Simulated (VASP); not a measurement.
Wanted: the native input for a VASP 6.6.1 run.

```
Task                   : single point
Functional             : LDA
Potentials or basis    : VASP PAW LDA potentials, release 64 (Hf_pv, Pb_d, O)
Cutoff                 : 600 eV
k mesh                 : 6 × 6 × 6
Occupations            : gaussian, width 0.01 eV
Spin                   : no spin polarisation
Dipole correction      : no
Further INCAR settings : ALGO = Normal; EDIFF = 1e-06; NBANDS = 29
```

The structure of HfPbO3 lies in POSCAR:

```
HfPbO3
1.0
    4.1554810000      0.0000000000      0.0000000000
    0.0000000000      4.1554810000      0.0000000000
    0.0000000000      0.0000000000      4.1554810000
Hf Pb O
1 1 3
Direct
    0.5000000000      0.5000000000      0.5000000000
    0.0000000000      0.0000000000      0.0000000000
    0.0000000000      0.5000000000      0.5000000000
    0.5000000000      0.0000000000      0.5000000000
    0.5000000000      0.5000000000      0.0000000000
```

One way to write it, as run:

INCAR

```
PREC     = Accurate       # precision mode
ENCUT    = 600            # plane-wave cutoff, eV
EDIFF    = 1E-6           # SCF threshold, eV
ISMEAR   = 0              # smearing method
SIGMA    = 0.01           # smearing width, eV
LREAL    = False          # projectors in reciprocal space
LASPH    = True           # aspherical terms in the spheres
NELM     = 120            # most SCF steps
ALGO     = Normal         # electronic algorithm
ISIF     = 2              # what is computed and relaxed
LWAVE    = False          # write WAVECAR
LCHARG   = False          # write CHGCAR
NBANDS   = 29             # bands
GGA_COMPAT= False
```

KPOINTS

```
Automatic mesh
0
Gamma
  6 6 6
```

Potentials or basis: VASP PAW LDA potentials, release 64 (Hf_pv, Pb_d, O).

Command:

```sh
$ cat potpaw_LDA.64/Hf_pv/POTCAR potpaw_LDA.64/Pb_d/POTCAR potpaw_LDA.64/O/POTCAR > POTCAR
$ mpirun -np 1 vasp_std > vasp.out
```

It gave:

```
Pressure               : -10.1 GPa
Band gap on the k mesh : 2.30 eV (least direct gap 2.36 eV)
```

Caveat: the cell stands under tension; spin-orbit coupling is left out, which moves the levels of the heavy elements.

Run time: 33 s on 1 thread of Intel(R) Xeon(R) Processor (Emerald Rapids) (shared host), peak memory 0.2 GiB.
